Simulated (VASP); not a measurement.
A run of VASP 6.6.1:

INCAR

```
ALGO = Normal ; EDIFF = 1E-6
ENCUT = 500 ; GGA_COMPAT = F
ISIF = 2 ; ISMEAR = -1
LASPH = T ; LCHARG = F
LREAL = F ; LWAVE = F
NBANDS = 10 ; NELM = 120
PREC = Accurate ; SIGMA = 0.05
```

KPOINTS

```
k-points
0
Gamma
  13 13 13
```

The input POSCAR:

```
I
1.0
    2.6537381047      0.0000000000      0.0000000000
    0.0000000000      2.6537381047      0.0000000000
    0.0000000000      0.0000000000      2.6537381047
I
1
Direct
    0.0000000000      0.0000000000      0.0000000000
```

Potentials or basis: VASP PAW LDA potentials, release 64 (I).

Launch:

```sh
$ cat potpaw_LDA.64/I/POTCAR > POTCAR
$ mpirun -np 1 vasp_std > vasp.out
```

Hardware: 1 thread of Intel(R) Xeon(R) Processor (Emerald Rapids), on a shared host.

Estimate the wall time of this run.

Run time: 8.4 s on 1 thread of Intel(R) Xeon(R) Processor (Emerald Rapids), on a shared host, peak memory 0.13 GiB. Counts: scf iterations 10, k points 84.
